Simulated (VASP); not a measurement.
# PtS2 in VASP: further runs

The runs below take PtS2 through single point, with PBE+D3(BJ).

Everything below comes from runs of VASP 6.6.1. Logs are shortened: lines on timing, memory, paths and dates and some standing lists are left out, and cuts for length are marked.

### 1 The cell of the first run

The cell holds a slab with vacuum, 6 atoms: a = 3.428 Å, b = 3.428 Å, c = 23.169 Å, α = 90.00°, β = 90.00°, γ = 120.00°.

### 2 Single point, PBE+D3(BJ)

Contents of INCAR:

```
ALGO     = Normal         # electronic algorithm
DIPOL    = 0.5 0.5 0.397
EDIFF    = 1E-6           # SCF threshold, eV
ENCUT    = 400            # plane-wave cutoff, eV
GGA      = PE             # functional
GGA_COMPAT= False        
IDIPOL   = 3            
ISIF     = 2              # what is computed and relaxed
ISMEAR   = 0              # smearing method
IVDW     = 12             # dispersion correction
LASPH    = True           # aspherical terms in the spheres
LCHARG   = True           # write CHGCAR
LDIPOL   = True         
LELF     = True           # ELF
LREAL    = False          # projectors in reciprocal space
LVACPOTAV= True         
LVHAR    = True         
LWAVE    = False          # write WAVECAR
NBANDS   = 31             # bands
NELM     = 120            # most SCF steps
NELMDL   = -8           
PREC     = Accurate       # precision mode
SIGMA    = 0.1            # smearing width, eV
```

Contents of KPOINTS:

```
k-points
0
Gamma
  12 12 1
```

Contents of POSCAR:

```
PtS2
1.0
    3.4284635896      0.0000000000      0.0000000000
   -1.7142317948      2.9691365645      0.0000000000
    0.0000000000      0.0000000000     23.1690059799
Pt S
2 4
Direct
    0.0000000000      0.0000000000      0.2553951387
    1.4444444444      0.5555555556      0.5391579810
    0.3333333333      0.6666666667      0.3165652854
    0.3333333333      0.6666666667      0.1942249920
    1.1111111111     -0.1111111111      0.6003281277
    1.1111111111     -0.1111111111      0.4779878342
```

Potentials or basis: VASP PAW PBE potentials, release 64 (Pt, S).

On the command line:

```sh
> cat potpaw_PBE.64/Pt/POTCAR potpaw_PBE.64/S/POTCAR > POTCAR
> mpirun -np 1 vasp_std > vasp.out
```

OUTCAR:

```text
EDIFF = 1E-6
   ENCUT = 400
   GGA = PE
   ISIF = 2
   ISMEAR = 0
   IVDW = 12
   LASPH = True
   LREAL = False
   NELM = 120
   NELMDL = -8
   PREC = Accurate
 IVDW          = 12

 ion  position               nearest neighbor table
   1  0.000  0.000  0.255-   3 2.43   4 2.43   3 2.43   4 2.43   3 2.43   4 2.43
   2  0.444  0.556  0.539-   5 2.43   5 2.43   5 2.43   6 2.43   6 2.43   6 2.43
   3  0.333  0.667  0.317-   1 2.43   1 2.43   1 2.43
   4  0.333  0.667  0.194-   1 2.43   1 2.43   1 2.43
   5  0.111  0.889  0.600-   2 2.43   2 2.43   2 2.43
   6  0.111  0.889  0.478-   2 2.43   2 2.43   2 2.43

  LATTYP: Found a hexagonal cell.
 ALAT       =     3.4284635896
 C/A-ratio  =     6.7578392987

  Lattice vectors:

 A1 = (   3.4284635896,   0.0000000000,   0.0000000000)
 A2 = (  -1.7142317948,   2.9691365645,   0.0000000000)
 A3 = (   0.0000000000,   0.0000000000,  23.1690059799)

Analysis of symmetry for initial positions (statically):
=====================================================================
 Subroutine PRICEL returns:
 Original cell was already a primitive cell.

 Routine SETGRP: Setting up the symmetry group for a
 hexagonal supercell.

 Subroutine GETGRP returns: Found  4 space group operations
 (whereof  2 operations were pure point group operations)
 out of a pool of 24 trial point group operations.

The static configuration has the point symmetry C_1h.
 The point group associated with its full space group is C_2h.

Analysis of symmetry for dynamics (positions and initial velocities):
=====================================================================
 Subroutine PRICEL returns:
 Original cell was already a primitive cell.

 Routine SETGRP: Setting up the symmetry group for a
 hexagonal supercell.

 Subroutine GETGRP returns: Found  4 space group operations
 (whereof  2 operations were pure point group operations)
 out of a pool of 24 trial point group operations.

The dynamic configuration has the point symmetry C_1h.
 The point group associated with its full space group is C_2h.

 Subroutine INISYM returns: Found  4 space group operations
 (whereof  2 operations are pure point group operations),
 and found     1 'primitive' translations

----------------------------------------------------------------------------------------

                                     Primitive cell

  volume of cell :     235.8507

  direct lattice vectors                    reciprocal lattice vectors
     3.428463590  0.000000000  0.000000000     0.291675841  0.168399125  0.000000000
    -1.714231795  2.969136564  0.000000000     0.000000000  0.336798250  0.000000000
     0.000000000  0.000000000 23.169005980     0.000000000  0.000000000  0.043161109

  length of vectors
     3.428463590  3.428463590 23.169005980     0.336798250  0.336798250  0.043161109

  position of ions in fractional coordinates (direct lattice)
     0.000000000  0.000000000  0.255395139
     0.444444444  0.555555556  0.539157981
     0.333333333  0.666666667  0.316565285
     0.333333333  0.666666667  0.194224992
     0.111111111  0.888888889  0.600328128
     0.111111111  0.888888889  0.477987834

  ion indices of the primitive-cell ions
   primitive index   ion index
                 1           1
                 2           2
                 3           3
                 4           4
                 5           5
                 6           6

----------------------------------------------------------------------------------------

 KPOINTS: k-points

Automatic generation of k-mesh.
 Grid dimensions read from file:
 generate k-points for:   12   12    1

 Generating k-lattice:

  Cartesian coordinates                     Fractional coordinates (reciprocal lattice)
     0.024306320  0.014033260  0.000000000     0.083333333  0.000000000  0.000000000
     0.000000000  0.028066521  0.000000000     0.000000000  0.083333333  0.000000000
     0.000000000  0.000000000  0.043161109     0.000000000  0.000000000  1.000000000

  Length of vectors
     0.028066521  0.028066521  0.043161109

  Shift w.r.t. Gamma in fractional coordinates (k-lattice)
     0.000000000  0.000000000  0.000000000

 Subroutine IBZKPT returns following result:
 ===========================================

 Found     43 irreducible k-points:

 Following reciprocal coordinates:
            Coordinates               Weight
  0.000000  0.000000  0.000000      1.000000
  0.083333  0.000000  0.000000      4.000000
 -0.083333  0.083333  0.000000      2.000000
  0.166667  0.000000  0.000000      4.000000
 -0.166667  0.166667  0.000000      2.000000
  0.250000  0.000000  0.000000      4.000000
[... 16 lines left out ...]
 -0.083333  0.416667  0.000000      4.000000
 -0.416667  0.333333  0.000000      4.000000
 [... further k-points ...]
   k-points           NKPTS =     43   k-points in BZ     NKDIM =     43   number of bands    NBANDS=     31
   number of dos      NEDOS =    301   number of ions     NIONS =      6
   total plane-waves  NPLWV =  92160
   dimension x,y,z NGX =    24 NGY =   24 NGZ =  160
   dimension x,y,z NGXF=    48 NGYF=   48 NGZF=  320
   ions per type =               2   4
   NGX,Y,Z   is equivalent  to a cutoff of  11.64, 11.64, 11.48 a.u.
   NGXF,Y,Z  is equivalent  to a cutoff of  23.28, 23.28, 22.96 a.u.
 SYSTEM =  unknown system
   PREC   = accura    normal or accurate (medium, high low for compatibility)
   ISTART =      0    job   : 0-new  1-cont  2-samecut
   ICHARG =      2    charge: 1-file 2-atom 10-const
   ISPIN  =      1    spin polarized calculation?
   LNONCOLLINEAR =      F non collinear calculations
   LSORBIT =      F    spin-orbit coupling
   LASPH  =      T    aspherical Exc in radial PAW
   ENCUT  =  400.0 eV  29.40 Ry    5.42 a.u.   5.59  5.59 37.78*2*pi/ulx,y,z
   NELM   =    120;   NELMIN=  2; NELMDL= -8     # of ELM steps
   EDIFF  = 0.1E-05   stopping-criterion for ELM
   LREAL  =      F    real-space projection
[... 7 lines left out ...]
   TEBEG  =    0.0;   TEEND  =   0.0 temperature during run
   PSTRESS=    0.0 pullay stress
   NELECT =      44.0000    total number of electrons
   NUPDOWN=      -1.0000    fix difference up-down
   EMIN   =  10.00;   EMAX   =-10.00  energy-range for DOS
   EFERMI =   0.00;   METHOD = LEGACY
   ISMEAR =     0;   SIGMA  =   0.10  broadening in eV -4-tet -1-fermi 0-gaus
   EFERMI_NEDOS =   21; number of points for ismear=-14 and -15
   IALGO  =     38    algorithm
   IMIX   =      4    mixing-type and parameters
     AMIX     =   0.40;   BMIX     =  1.00
     AMIX_MAG =   1.60;   BMIX_MAG =  1.00
  volume/ion in A,a.u.               =      39.31       265.27
  Fermi-wavevector in a.u.,A,eV,Ry     =   0.935434  1.767715 11.905609  0.875038
  Thomas-Fermi vector in A             =   2.062341
   LORBIT       =      0    0 simple, 1 ext, 2 COOP (PROOUT), +10 PAW based schemes
   GGA     = PE    functional components
   LHFCALC =     F    Hartree Fock is set to
   AEXX    =    0.0000 exact exchange contribution
   IVDW    =    12    specifies the selected vdW correction
   LEPSILON=     F    determine dielectric tensor
   LRPA    =     F    only Hartree local field effects (RPA)
 non-spin polarized calculation
 Gauss-broadening in eV      SIGMA  =   0.10
  energy-cutoff  :      400.00
  volume of cell :      235.85
 maximum number of plane-waves:      4347
   NGX = 11   NGY = 11   NGZ = 75

 dipolmoment           0.000000      0.000000      0.000046 electrons x Angstroem

 number of electron      44.0000001 magnetization

 dipolmoment           0.000000      0.000000     -0.000000 electrons x Angstroem

 Free energy of the ion-electron system (eV)
  ---------------------------------------------------
  ext. energy  EPLUGINS =         0.00000000
  ---------------------------------------------------
  free energy    TOTEN  =       -27.33805696 eV

  energy without entropy =      -27.31584531  energy(sigma->0) =      -27.32695114

 E-fermi :   0.4958     XC(G=0):  -5.6938

 val. band max:        0.4800036353   @ k =  -0.3333   0.2500   0.0000
 cond. band min:       0.5155954404   @ k =   0.1667   0.1667   0.0000
 fundamental gap:      0.0355918051
 Fermi energy:         0.4958247686

 k-point     1 :       0.0000    0.0000    0.0000
  band No.  band energies     occupation
      1     -14.7668      2.00000
      2     -14.7428      2.00000
      3     -12.8896      2.00000
      4     -12.8360      2.00000
      5      -6.3870      2.00000
      6      -6.2192      2.00000
[... 23 lines left out ...]
     30       5.4069      0.00000
     31       6.6304      0.00000

 k-point     2 :       0.0833    0.0000    0.0000
  band No.  band energies     occupation
      1     -14.6903      2.00000
      2     -14.6664      2.00000
      3     -12.8604      2.00000
      4     -12.8085      2.00000
      5      -6.3050      2.00000
      6      -6.1392      2.00000
[... 23 lines left out ...]
     30       5.5244      0.00000
     31       6.7417      0.00000

 k-point     3 :      -0.0833    0.0833    0.0000
  band No.  band energies     occupation
      1     -14.6903      2.00000
      2     -14.6665      2.00000
      3     -12.8603      2.00000
      4     -12.8086      2.00000
      5      -6.3049      2.00000
      6      -6.1394      2.00000
[... 23 lines left out ...]
     30       5.5246      0.00000
     31       6.7416      0.00000

 k-point     4 :       0.1667    0.0000    0.0000
  band No.  band energies     occupation
      1     -14.4730      2.00000
      2     -14.4496      2.00000
      3     -12.7787      2.00000
      4     -12.7312      2.00000
      5      -6.1036      2.00000
      6      -5.9527      2.00000
[... 635 lines left out ...]
     30       7.1144      0.00000
     31       7.5111      0.00000

 k-point    23 :      -0.0833    0.4167    0.0000
  band No.  band energies     occupation
      1     -13.6097      2.00000
      2     -13.5915      2.00000
      3     -12.4682      2.00000
      4     -12.4406      2.00000
      5      -6.3697      2.00000
      6      -6.3372      2.00000
[... 23 lines left out ...]
     30       7.1118      0.00000
     31       7.5071      0.00000

 k-point    24 :      -0.4167    0.3333    0.0000
  band No.  band energies     occupation
      1     -13.6077      2.00000
      2     -13.5935      2.00000
      3     -12.4656      2.00000
      4     -12.4433      2.00000
      5      -6.3682      2.00000
      6      -6.3402      2.00000
[... 23 lines left out ...]
     30       7.0707      0.00000
     31       7.5605      0.00000

 [... further k-points ...]

------------------------ aborting loop because EDIFF is reached ----------------------------------------

 Edisp (eV)   -1.88500

 E8    (eV) :    -0.7807

  FORCE on cell =-STRESS in cart. coord.  units (eV):
  Direction    XX          YY          ZZ          XY          YZ          ZX
  --------------------------------------------------------------------------------------
  -------------------------------------------------------------------------------------
  Total      -0.29032    -0.28803    -1.11735     0.00199     0.00578    -0.01000
  in kB      -1.97223    -1.95666    -7.59037     0.01349     0.03924    -0.06796
  external pressure =       -3.84 kB  Pullay stress =        0.00 kB

 VOLUME and BASIS-vectors are now :
 -----------------------------------------------------------------------------
  energy-cutoff  :      400.00
  volume of cell :      235.85
      direct lattice vectors                 reciprocal lattice vectors
     3.428463590  0.000000000  0.000000000     0.291675841  0.168399125  0.000000000
    -1.714231795  2.969136564  0.000000000     0.000000000  0.336798250  0.000000000
     0.000000000  0.000000000 23.169005980     0.000000000  0.000000000  0.043161109

 POSITION                                       TOTAL-FORCE (eV/Angst)
 -----------------------------------------------------------------------------------
      0.00000      0.00000      5.91725         0.007597     -0.004386      0.218993
      0.57141      1.64952     12.49175        -0.007597      0.004386     -0.218993
     -0.00000      1.97942      7.33450        -0.002479      0.001431     -0.019774
     -0.00000      1.97942      4.50000        -0.003204      0.001850     -0.034539
     -1.14282      2.63923     13.90901         0.003204     -0.001850      0.034539
     -1.14282      2.63923     11.07450         0.002479     -0.001431      0.019774
 -----------------------------------------------------------------------------------
    total drift:                                0.000000     -0.000000      0.000018

  FREE ENERGIE OF THE ION-ELECTRON SYSTEM (eV)
  ---------------------------------------------------
  free  energy   TOTEN  =       -29.2230578661 eV

  energy  without entropy=      -29.2008462183  energy(sigma->0) =      -29.21195204

 vacuum level on the upper side and lower side of the slab         5.696         5.696
```

Wall time 5.1 min (1 thread of Intel Xeon 6975P-C, shared host); peak memory 0.39 GiB.

Results:

* Free energy: -29.2231 eV
* Largest force: 0.219 eV/Å
* Band gap on the k mesh: zero (band 22 reaches 0.92 eV, above the bottom of band 23 at 0.24 eV)
* Dispersion energy per atom: -0.314 eV

Forces in eV/Å, atoms in the order of the input:
```
Pt   0.008 -0.004  0.219
Pt  -0.008  0.004 -0.219
S   -0.002  0.001 -0.020
S   -0.003  0.002 -0.035
S    0.003 -0.002  0.035
S    0.002 -0.001  0.020
```

Levels at points of the mesh, in eV from the Fermi level:
```tsv
k point	band 20	band 21	band 22	band 23	band 24	band 25
(0.00, 0.00, 0.00)	0.32	0.34	0.34	0.70	0.71	0.71
(0.50, 0.00, 0.00)	-1.95	-1.59	-1.58	0.94	1.21	1.36
(0.50, 0.50, 0.00)	-1.93	-1.59	-1.57	1.00	1.12	1.35
```

Caveat: spin-orbit coupling is left out, which moves the levels of the heavy elements.

### 3 Single point, PBE+D3(BJ)

Contents of INCAR:

```
ALGO = Normal
DIPOL = 0.5 0.5 0.419
EDIFF = 1E-6
ENCUT = 400
GGA = PE
GGA_COMPAT = F
IDIPOL = 3
ISIF = 2
ISMEAR = 0
IVDW = 12
LASPH = T
LCHARG = T
LDIPOL = T
LELF = T
LREAL = F
LVACPOTAV = T
LVHAR = T
LWAVE = F
NBANDS = 31
NELM = 120
NELMDL = -8
PREC = Accurate
SIGMA = 0.1
```

KPOINTS is that of step 2.

Contents of POSCAR:

```
PtS2
1.0
    3.4284635896      0.0000000000      0.0000000000
   -1.7142317948      2.9691365645      0.0000000000
    0.0000000000      0.0000000000     23.1690059799
Pt S
2 4
Direct
    0.0000000000      0.0000000000      0.2553951387
    1.4444444444      0.5555555556      0.5823190903
    0.3333333333      0.6666666667      0.3165652854
    0.3333333333      0.6666666667      0.1942249920
    1.1111111111     -0.1111111111      0.6434892370
    1.1111111111     -0.1111111111      0.5211489436
```

Potentials or basis: VASP PAW PBE potentials, release 64 (Pt, S).

On the command line:

```sh
> cat potpaw_PBE.64/Pt/POTCAR potpaw_PBE.64/S/POTCAR > POTCAR
> mpirun -np 1 vasp_std > vasp.out
```

Wall time 4.5 min (1 thread of Intel Xeon 6975P-C, shared host); peak memory 0.39 GiB.

Results (log left out):

- Free energy: -29.1151 eV
- Largest force: 0.050 eV/Å
- Band gap on the k mesh: zero (band 22 reaches 0.94 eV, above the bottom of band 23 at 0.30 eV)
- Dispersion energy per atom: -0.299 eV

Forces on the atoms (eV/Å):
```
Pt   0.000  0.000  0.040
Pt   0.000  0.000 -0.040
S    0.000  0.000 -0.024
S    0.000  0.000  0.050
S    0.000  0.000 -0.050
S    0.000  0.000  0.024
```

Levels at points of the mesh, in eV from the Fermi level:
| k point | band 18 | band 19 | band 20 | band 21 | band 22 | band 23 | band 24 | band 25 | band 26 | band 27 |
| --- | --- | --- | --- | --- | --- | --- | --- | --- | --- | --- |
| (0.00, 0.00, 0.00) | -1.74 | 0.35 | 0.35 | 0.35 | 0.35 | 0.72 | 0.72 | 0.73 | 0.73 | 3.19 |
| (0.50, 0.00, 0.00) | -2.83 | -1.94 | -1.93 | -1.57 | -1.57 | 1.04 | 1.13 | 1.39 | 1.39 | 3.47 |
| (0.50, 0.50, 0.00) | -2.81 | -1.94 | -1.93 | -1.57 | -1.56 | 1.07 | 1.10 | 1.38 | 1.39 | 3.54 |

Caveat: spin-orbit coupling is left out, which moves the levels of the heavy elements.
